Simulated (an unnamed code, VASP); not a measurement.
Y2SiF2: VASP beside the unnamed code

```
Y Si F
1.0
     5.02768    0.00000    0.00000
    -2.51384    4.35409    0.00000
     0.00000    0.00000    4.01455
Y Si F
2 1 2
Direct
  0.66667 0.33333 0.00000
  0.33333 0.66667 0.00000
  0.00000 0.00000 0.50000
  0.00000 0.00000 0.19758
  0.00000 0.00000 0.80242
```

Alike in both runs: task relaxation of cell and atoms; functional PBE; k mesh 6 × 6 × 4; occupations gaussian, width 0.1 eV; no spin polarisation.

|  | VASP | unnamed code |
| --- | --- | --- |
| version | VASP 6.6.1 | unnamed code |
| potentials or method | VASP PAW PBE potentials, release 64 (Y_sv, Si, F), cutoff 600 eV | scalar-relativistic, plane waves, PAW |
| valence electrons in the cell | 40 | 40 |

|  | VASP | unnamed code | unnamed code less VASP |
| --- | --- | --- | --- |
| gap on the k mesh at the Fermi level, each at its own relaxed structure (eV) | none | none | - |
| relaxed volume (Å³/atom) | 29.53 | 32.32 | +2.789 |
| relaxed cell length with the largest relative difference (Å) | 5.376 | 5.608 | +0.2325 |

A gap of «none» marks a metal or a gap that the smearing closes. One of these differences is far larger than is usual between the two programs; its cause wasn't traced.

The k mesh is coarse, so the values compare programs but aren't converged. Noted on VASP's run: the volume moved by over 15 %.

Cost of the runs:

- unnamed code: 125 s of wall time on 1 thread of an Arm Neoverse N1, started by `dft run input.yaml --threads 1 --pin off --max-ram 2560MiB --backend cpu --events-out ev --progress --plain --runs-dir out`.

Each run was timed once on a host shared with other jobs, which can slow it. The unnamed code's time covers its whole relaxation, of 18 steps. The unnamed code was a development build.
